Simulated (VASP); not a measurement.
Runs of VASP 6.6.1 on TiTe. The structure is that of space group Pm-3m (No. 221), or close to it. The cells are those of the table. 

```tsv
task	level	potentials or basis	U	cell	gap on the mesh (eV)	pressure (GPa)
single point	LDA+U	VASP PAW LDA potentials, release 64 (Ti_sv, Te)	Ti d U = 8.0 eV	a = 3.631 Å, 2 atoms	none	-10.4
single point	LDA+U	VASP PAW LDA potentials, release 64 (Ti_sv, Te)	Ti d U = 3.0 eV	a = 3.631 Å, 2 atoms	none	-14.2
single point	PBE	VASP PAW PBE potentials, release 64 (Ti_sv, Te)	-	a = 3.557 Å, 2 atoms	none	-8.2
single point	PBE	VASP PAW PBE potentials, release 64 (Ti_sv, Te)	-	a = 3.679 Å, 2 atoms	none	-12.4
single point	LDA+U	VASP PAW LDA potentials, release 64 (Ti_sv, Te)	Ti d U = 1.0 eV	a = 3.631 Å, 2 atoms	none	(a)
single point	PBEsol	VASP PAW PBE potentials, release 64 (Ti_sv, Te)	-	a = 3.631 Å, 2 atoms	none	-14.2
single point	PBEsol	VASP PAW PBE potentials, release 64 (Ti_sv, Te)	-	a = 3.330 Å, 2 atoms	none	5.2
relaxation of cell and atoms	PBEsol	VASP PAW PBE potentials, release 64 (Ti_sv, Te)	-	relaxed to 20 GPa from a = 3.631 Å, 2 atoms	none	20.1
single point	PBE	VASP PAW PBE potentials, release 64 (Ti_sv, Te)	-	a = 3.582 Å, 2 atoms	none	(b)
relaxation of cell and atoms	PBEsol	VASP PAW PBE potentials, release 64 (Ti_sv, Te)	-	relaxed from a = 3.631 Å, 2 atoms	none	0.0
```

Alike in all rows: no spin polarisation; k mesh 7 × 7 × 7; cutoff (eV) 500; smearing fermi-dirac 0.05 eV.

Fill in the values left out.

(a) -15.5; (b) -9.3.

Caveats: spin-orbit coupling is left out, which moves the levels of the heavy elements; the cell stands under tension (at least some runs); the PAW data sets were made with another functional, which shifts forces and pressure a little (at least some runs); U without spin polarisation on a metal has little footing (at least some runs); the U is typed as a test and isn't derived for this compound (at least some runs); the cell stands under pressure (at least some runs).

A k mesh can miss the band edges, and the runs leave out spin-orbit coupling on Te.

A gap of «none» marks levels without a gap at the run's occupations.

Wall time of the runs with 2 atoms in the input: LDA+U single point (3 runs), 8.2 to 18 s each; PBEsol single point (2 runs), 8.9 to 18 s each; PBE single point (3 runs), 20 to 26 s each; PBEsol cell relaxation (2 runs), 78 s to 1.8 min each. They ran on one MPI rank of various AMD EPYC and Intel Xeon processors. Launch command: `mpirun -np 1 vasp_std > vasp.out`. Each time covers all that its run computed. The hosts were shared, so the times are rough.
